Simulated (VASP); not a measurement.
Write the native input for VASP 6.6.1 that does the following.

| Quantity | Value |
| --- | --- |
| Task | single point |
| Functional | LDA |
| Potentials or basis | VASP PAW LDA potentials, release 64 (Cr_pv) |
| Cutoff | 520 eV |
| k mesh | 24 × 24 × 12 |
| Occupations | fermi-dirac, width 0.1 eV |
| Spin | no spin polarisation |
| Dipole correction | no |
| Further INCAR settings | ALGO = Normal; EDIFF = 1e-07; NBANDS = 19 |

The structure of Cr lies in POSCAR:

```
Cr
1.0
    2.4360082455      0.0000000000      0.0000000000
   -1.2180041228      2.1096450244      0.0000000000
    0.0000000000      0.0000000000      4.3453964652
Cr
2
Direct
    0.3333333333      0.6666666667      0.2500000000
    0.6666666667      0.3333333333      0.7500000000
```

These files were run (other wordings do the same):

INCAR

```
PREC = Accurate ; ENCUT = 520
EDIFF = 1E-7 ; ISMEAR = -1
SIGMA = 0.1 ; LREAL = False
LASPH = True ; NELM = 80
ALGO = Normal ; ISIF = 2
LWAVE = False ; LCHARG = False
NBANDS = 19
```

KPOINTS

```
Automatic mesh
0
Gamma
  24 24 12
```

Potentials or basis: VASP PAW LDA potentials, release 64 (Cr_pv).

Launch:

```sh
$ cat potpaw_LDA.64/Cr_pv/POTCAR > POTCAR
$ mpirun -np 1 vasp_std > vasp.out
```

It gave:

The pressure is 0.1 GPa and the band gap on the k mesh is zero (band 12 reaches 12.11 eV, above the bottom of band 13 at 10.71 eV).

Caveat: the run has no spin polarisation.

Run time: 92 s on 1 thread of Intel(R) Xeon(R) Platinum 8488C (Sapphire Rapids), on a shared host, peak memory 0.24 GiB.
